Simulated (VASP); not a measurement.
# Cu in VASP: single point with LDA

Aim: the single point of Cu with LDA.

All numbers are computed with VASP 6.6.1; they aren't measurements. Logs are shortened: lines on timing, memory, paths and dates and some standing lists are left out, and cuts for length are marked.

## (1) The cell of the first run

The cell holds a slab with vacuum, 28 atoms: a = 7.467 Å, b = 7.467 Å, c = 15.520 Å, α = 90.00°, β = 90.00°, γ = 90.00°.

## (2) Single point, LDA

Contents of INCAR:

```
SYSTEM = Cu
PREC = Accurate ; ENCUT = 520
EDIFF = 1E-6 ; ISMEAR = 0
SIGMA = 0.1 ; LREAL = .FALSE.
LASPH = .TRUE. ; NELM = 120
ALGO = Normal ; ISIF = 2
LWAVE = .FALSE. ; LCHARG = .FALSE.
GGA = CA ; NBANDS = 174
GGA_COMPAT = .FALSE. ; NELMDL = -8
```

Contents of KPOINTS:

```
regular mesh
0
G
  3 3 1
  0 0 0
```

Contents of POSCAR:

```
Cu
1.0
    7.4670476093      0.0000000000      0.0000000000
    0.0000000000      7.4670476093      0.0000000000
    0.0000000000      0.0000000000     15.5200000000
Cu
28
Direct
    0.0000000000      0.0000000000      0.3865979381
    0.3333333508      0.0000000000      0.3865979381
    0.6666667015      0.0000000000      0.3865979381
    0.0000000000      0.3333333508      0.3865979381
    0.3333333508      0.3333333508      0.3865979381
    0.6666667015      0.3333333508      0.3865979381
    0.0000000000      0.6666667015      0.3865979381
    0.3333333508      0.6666667015      0.3865979381
    0.6666667015      0.6666667015      0.3865979381
    0.1683978817      0.1683982835      0.4958326675
    0.4969518335      0.1629111081      0.4977081830
    0.8344119826      0.1654820037      0.4951108247
    0.1629115098      0.4969523692      0.4977081830
    0.4919060641      0.4919057963      0.5001174613
    0.8263016821      0.5020701884      0.4951089562
    0.1654820037      0.8344121165      0.4951111469
    0.5020699206      0.8263014143      0.4951092139
    0.8338725459      0.8338726798      0.4962657216
    0.0122202247      0.0122207604      0.6072513531
    0.3471866172     -0.0201577662      0.6071484536
    0.6753844711     -0.0087982565      0.6060854381
   -0.0201583019      0.3471874207      0.6071481959
    0.4688756766      0.4688740695      0.6890413660
    0.6660483849      0.3158558942      0.6061784149
   -0.0087983904      0.6753847389      0.6060854381
    0.3158564299      0.6660479831      0.6061788660
    0.6604433583      0.6604434923      0.6086961340
    0.2731124946      0.2731138338      0.6308797680
```

Potentials or basis: VASP PAW LDA potentials, release 64 (Cu).

Command:

```console
$ cat potpaw_LDA.64/Cu/POTCAR > POTCAR
$ mpirun -np 1 vasp_std > vasp.out
```

OUTCAR:

```text
SYSTEM = Cu
   PREC = Accurate
   ENCUT = 520
   EDIFF = 1E-6
   ISMEAR = 0
   LREAL = .FALSE.
   LASPH = .TRUE.
   NELM = 120
   ISIF = 2
   GGA = CA
   NELMDL = -8

 ion  position               nearest neighbor table
   1  0.000  0.000  0.387-  12 2.43  16 2.43  18 2.44  10 2.46   3 2.49   7 2.49   4 2.49   2 2.49

   2  0.333  0.000  0.387-  16 2.44  11 2.44  10 2.44  17 2.47   8 2.49   3 2.49   5 2.49   1 2.49

   3  0.667  0.000  0.387-  12 2.44  18 2.45  17 2.46  11 2.46   1 2.49   9 2.49   2 2.49   6 2.49
[... 35 lines left out ...]
  21  0.675  0.991  0.606-  18 2.38  24 2.43  20 2.45  12 2.46  27 2.47  17 2.48  11 2.50  19 2.52

  22  0.980  0.347  0.607-  28 2.29  24 2.35  15 2.38  13 2.45  25 2.45  12 2.46  19 2.51  10 2.60

  23  0.469  0.469  0.689-  28 2.26  24 2.26  26 2.26  27 2.38
  24  0.666  0.316  0.606-  23 2.26  22 2.35  11 2.39  12 2.41  21 2.43  14 2.48  15 2.52  27 2.57

  25  0.991  0.675  0.606-  18 2.38  26 2.43  22 2.45  16 2.46  27 2.47  15 2.48  13 2.50  19 2.52

  26  0.316  0.666  0.606-  23 2.26  20 2.35  13 2.39  16 2.41  25 2.43  14 2.48  17 2.52  27 2.57

  27  0.660  0.660  0.609-  23 2.38  14 2.45  17 2.46  15 2.46  21 2.47  25 2.47  18 2.53  26 2.57
                            24 2.57
  28  0.273  0.273  0.631-  23 2.26  22 2.29  20 2.29  10 2.37  19 2.78  13 2.78  11 2.78

  LATTYP: Found a simple tetragonal cell.
 ALAT       =     7.4670476093
 C/A-ratio  =     2.0784653871

  Lattice vectors:

 A1 = (   7.4670476093,   0.0000000000,   0.0000000000)
 A2 = (   0.0000000000,   7.4670476093,   0.0000000000)
 A3 = (   0.0000000000,   0.0000000000,  15.5200000000)

Analysis of symmetry for initial positions (statically):
=====================================================================
 Subroutine PRICEL returns:
 Original cell was already a primitive cell.

 Routine SETGRP: Setting up the symmetry group for a
 simple tetragonal supercell.

 Subroutine GETGRP returns: Found  2 space group operations
 (whereof  2 operations were pure point group operations)
 out of a pool of 16 trial point group operations.

The static configuration has the point symmetry C_1h.

Analysis of symmetry for dynamics (positions and initial velocities):
=====================================================================
 Subroutine PRICEL returns:
 Original cell was already a primitive cell.

 Routine SETGRP: Setting up the symmetry group for a
 simple tetragonal supercell.

 Subroutine GETGRP returns: Found  2 space group operations
 (whereof  2 operations were pure point group operations)
 out of a pool of 16 trial point group operations.

The dynamic configuration has the point symmetry C_1h.

 Subroutine INISYM returns: Found  2 space group operations
 (whereof  2 operations are pure point group operations),
 and found     1 'primitive' translations

----------------------------------------------------------------------------------------

                                     Primitive cell

  volume of cell :     865.3455

  direct lattice vectors                    reciprocal lattice vectors
     7.467047609  0.000000000  0.000000000     0.133921739  0.000000000  0.000000000
     0.000000000  7.467047609  0.000000000     0.000000000  0.133921739  0.000000000
     0.000000000  0.000000000 15.520000000     0.000000000  0.000000000  0.064432990

  length of vectors
     7.467047609  7.467047609 15.520000000     0.133921739  0.133921739  0.064432990

  position of ions in fractional coordinates (direct lattice)
     0.000000000  0.000000000  0.386597938
     0.333333351  0.000000000  0.386597938
     0.666666701  0.000000000  0.386597938
     0.000000000  0.333333351  0.386597938
     0.333333351  0.333333351  0.386597938
     0.666666701  0.333333351  0.386597938
[... 20 lines left out ...]
     0.660443358  0.660443492  0.608696134
     0.273112495  0.273113834  0.630879768

  ion indices of the primitive-cell ions
   primitive index   ion index
                 1           1
                 2           2
                 3           3
                 4           4
                 5           5
                 6           6
[... 20 lines left out ...]
                27          27
                28          28

----------------------------------------------------------------------------------------

 KPOINTS: regular mesh

Automatic generation of k-mesh.
 Grid dimensions read from file:
 generate k-points for:    3    3    1

 Generating k-lattice:

  Cartesian coordinates                     Fractional coordinates (reciprocal lattice)
     0.044640580  0.000000000  0.000000000     0.333333333  0.000000000  0.000000000
     0.000000000  0.044640580  0.000000000     0.000000000  0.333333333  0.000000000
     0.000000000  0.000000000  0.064432990     0.000000000  0.000000000  1.000000000

  Length of vectors
     0.044640580  0.044640580  0.064432990

  Shift w.r.t. Gamma in fractional coordinates (k-lattice)
     0.000000000  0.000000000  0.000000000

 Subroutine IBZKPT returns following result:
 ===========================================

 Found      4 irreducible k-points:

 Following reciprocal coordinates:
            Coordinates               Weight
  0.000000  0.000000  0.000000      1.000000
  0.333333  0.000000  0.000000      4.000000
  0.333333  0.333333  0.000000      2.000000
 -0.333333  0.333333  0.000000      2.000000
   k-points           NKPTS =      4   k-points in BZ     NKDIM =      4   number of bands    NBANDS=    174
   number of dos      NEDOS =    301   number of ions     NIONS =     28
   total plane-waves  NPLWV = 376320
   dimension x,y,z NGX =    56 NGY =   56 NGZ =  120
   dimension x,y,z NGXF=   112 NGYF=  112 NGZF=  240
   ions per type =              28
   NGX,Y,Z   is equivalent  to a cutoff of  12.47, 12.47, 12.85 a.u.
   NGXF,Y,Z  is equivalent  to a cutoff of  24.94, 24.94, 25.71 a.u.
 SYSTEM =  Cu
   PREC   = accura    normal or accurate (medium, high low for compatibility)
   ISTART =      0    job   : 0-new  1-cont  2-samecut
   ICHARG =      2    charge: 1-file 2-atom 10-const
   ISPIN  =      1    spin polarized calculation?
   LNONCOLLINEAR =      F non collinear calculations
   LSORBIT =      F    spin-orbit coupling
   LASPH  =      T    aspherical Exc in radial PAW
   ENCUT  =  520.0 eV  38.22 Ry    6.18 a.u.  13.88 13.88 28.86*2*pi/ulx,y,z
   NELM   =    120;   NELMIN=  2; NELMDL= -8     # of ELM steps
   EDIFF  = 0.1E-05   stopping-criterion for ELM
   LREAL  =      F    real-space projection
   EDIFFG = 0.1E-04   stopping-criterion for IOM
   NSW    =      0    number of steps for IOM
   IBRION =     -1    ionic relax: 0-MD 1-quasi-New 2-CG
   NFREE  =      0    steps in history (QN), initial steepest desc. (CG)
   ISIF   =      2    stress and relaxation
   ISYM   =      2    0-nonsym 1-usesym 2-fastsym
   POTIM  = 0.5000    time-step for ionic-motion
   TEBEG  =    0.0;   TEEND  =   0.0 temperature during run
   PSTRESS=    0.0 pullay stress
   NELECT =     308.0000    total number of electrons
   NUPDOWN=      -1.0000    fix difference up-down
   EMIN   =  10.00;   EMAX   =-10.00  energy-range for DOS
   EFERMI =   0.00;   METHOD = LEGACY
   ISMEAR =     0;   SIGMA  =   0.10  broadening in eV -4-tet -1-fermi 0-gaus
   EFERMI_NEDOS =   21; number of points for ismear=-14 and -15
   IALGO  =     38    algorithm
   IMIX   =      4    mixing-type and parameters
     AMIX     =   0.40;   BMIX     =  1.00
     AMIX_MAG =   1.60;   BMIX_MAG =  1.00
  volume/ion in A,a.u.               =      30.91       208.56
  Fermi-wavevector in a.u.,A,eV,Ry     =   1.160188  2.192438 18.313950  1.346037
  Thomas-Fermi vector in A             =   2.296774
   LORBIT       =      0    0 simple, 1 ext, 2 COOP (PROOUT), +10 PAW based schemes
   GGA     = CA    functional components
   LHFCALC =     F    Hartree Fock is set to
   AEXX    =    0.0000 exact exchange contribution
   IVDW    =     0    specifies the selected vdW correction
   LEPSILON=     F    determine dielectric tensor
   LRPA    =     F    only Hartree local field effects (RPA)
 non-spin polarized calculation
 Gauss-broadening in eV      SIGMA  =   0.10
  energy-cutoff  :      520.00
  volume of cell :      865.35
 maximum number of plane-waves:     23346
   NGX = 27   NGY = 27   NGZ = 57

 number of electron     307.9999957 magnetization

 Free energy of the ion-electron system (eV)
  ---------------------------------------------------
  ext. energy  EPLUGINS =         0.00000000
  ---------------------------------------------------
  free energy    TOTEN  =      -116.90078464 eV

  energy without entropy =     -116.86993215  energy(sigma->0) =     -116.88535839

 E-fermi :  -0.2003     XC(G=0):  -6.0851

 val. band max:       -0.2665127253   @ k =   0.3333   0.0000   0.0000
 cond. band min:      -0.0488406437   @ k =  -0.3333   0.3333   0.0000
 fundamental gap:      0.2176720816
 Fermi energy:        -0.2003241475

 k-point     1 :       0.0000    0.0000    0.0000
  band No.  band energies     occupation
      1      -9.1227      2.00000
      2      -6.7641      2.00000
      3      -6.7475      2.00000
      4      -6.6639      2.00000
      5      -6.6362      2.00000
      6      -6.5568      2.00000
[... 158 lines left out ...]
    165       3.1336      0.00000
    166       3.4729      0.00000

 k-point     2 :       0.3333    0.0000    0.0000
  band No.  band energies     occupation
      1      -8.8178      2.00000
      2      -7.9456      2.00000
      3      -6.4782      2.00000
      4      -6.4386      2.00000
      5      -6.3116      2.00000
      6      -5.8590      2.00000
[... 158 lines left out ...]
    165       2.7566      0.00000
    166       2.7870      0.00000

 k-point     3 :       0.3333    0.3333    0.0000
  band No.  band energies     occupation
      1      -8.5182      2.00000
      2      -7.6739      2.00000
      3      -7.6437      2.00000
      4      -6.8708      2.00000
      5      -6.0560      2.00000
      6      -5.5083      2.00000
[... 158 lines left out ...]
    165       1.9627      0.00000
    166       2.1312      0.00000

 k-point     4 :      -0.3333    0.3333    0.0000
  band No.  band energies     occupation
      1      -8.5163      2.00000
      2      -7.7183      2.00000
      3      -7.6019      2.00000
      4      -6.8661      2.00000
      5      -6.0611      2.00000
      6      -5.5235      2.00000
[... 158 lines left out ...]
    165       1.9572      0.00000
    166       2.0643      0.00000
 [bands above 166 left out]

------------------------ aborting loop because EDIFF is reached ----------------------------------------

  FORCE on cell =-STRESS in cart. coord.  units (eV):
  Direction    XX          YY          ZZ          XY          YZ          ZX
  --------------------------------------------------------------------------------------
  -------------------------------------------------------------------------------------
  Total       -8.3835104     -8.3835104      1.2202401     -0.9319135      1.6312867      1.6312866
  in kB      -15.5219733    -15.5219733      2.2592606     -1.7254271      3.0203086      3.0203085
  external PRESSURE =      -9.5948954 kB  Pullay stress =       0.0000000 kB

 VOLUME and BASIS-vectors are now :
 -----------------------------------------------------------------------------
  energy-cutoff  :      520.00
  volume of cell :      865.35
      direct lattice vectors                 reciprocal lattice vectors
     7.467047609  0.000000000  0.000000000     0.133921739  0.000000000  0.000000000
     0.000000000  7.467047609  0.000000000     0.000000000  0.133921739  0.000000000
     0.000000000  0.000000000 15.520000000     0.000000000  0.000000000  0.064432990

 POSITION                                       TOTAL-FORCE (eV/Angst)
 -----------------------------------------------------------------------------------
      0.00000      0.00000      6.00000         0.001688      0.001688     -0.179562
      2.48902      0.00000      6.00000         0.026815     -0.044984     -0.076581
      4.97803      0.00000      6.00000        -0.037322      0.001461     -0.068196
      0.00000      2.48902      6.00000        -0.044984      0.026815     -0.076581
      2.48902      2.48902      6.00000         0.010152      0.010152      0.080217
      4.97803      2.48902      6.00000        -0.121085     -0.062814      0.089367
[... 20 lines left out ...]
      4.93156      4.93156      9.44696         0.045295      0.045295      0.021764
      2.03934      2.03935      9.79125         0.371420      0.371420     -0.493450
 -----------------------------------------------------------------------------------
    total drift:                                0.000885     -0.000337     -0.006919

  FREE ENERGIE OF THE ION-ELECTRON SYSTEM (eV)
  ---------------------------------------------------
  free  energy   TOTEN  =      -116.9007846409 eV

  energy  without entropy=     -116.8699321474  energy(sigma->0) =     -116.88535839
```

It took 33 min on 1 thread of Intel Xeon 6975P-C (Granite Rapids), shared host; peak memory 0.73 GiB.

What came out:

| Property | Result |
| --- | --- |
| Free energy | -116.9008 eV |
| Largest force | 0.721 eV/Å |
| Band gap on the k mesh | zero (bands 154 and 155 overlap by 0.98 eV) |

Forces in eV/Å, atoms in the order of the input:
```
Cu   0.002  0.002 -0.180
Cu   0.027 -0.045 -0.077
Cu  -0.037  0.001 -0.068
Cu  -0.045  0.027 -0.077
Cu   0.010  0.010  0.080
Cu  -0.121 -0.063  0.089
Cu   0.001 -0.037 -0.068
Cu  -0.063 -0.121  0.089
Cu  -0.062 -0.062 -0.097
Cu  -0.046 -0.046 -0.080
Cu  -0.025 -0.022  0.000
Cu  -0.036  0.020  0.025
Cu  -0.022 -0.025  0.000
Cu  -0.005 -0.005  0.000
Cu  -0.011 -0.020  0.020
Cu   0.020 -0.036  0.025
Cu  -0.020 -0.011  0.020
Cu   0.000  0.000 -0.025
Cu   0.005  0.005  0.015
Cu  -0.045 -0.049  0.070
Cu  -0.005  0.005  0.052
Cu  -0.049 -0.045  0.070
Cu   0.205  0.205  0.443
Cu  -0.111  0.013  0.046
Cu   0.005 -0.005  0.052
Cu   0.013 -0.111  0.046
Cu   0.045  0.045  0.022
Cu   0.371  0.371 -0.493
```

Caveat: there is no dipole correction, which matters where the two faces differ.

The gap in the log of VASP goes by the Fermi energy; the results here count the filled bands.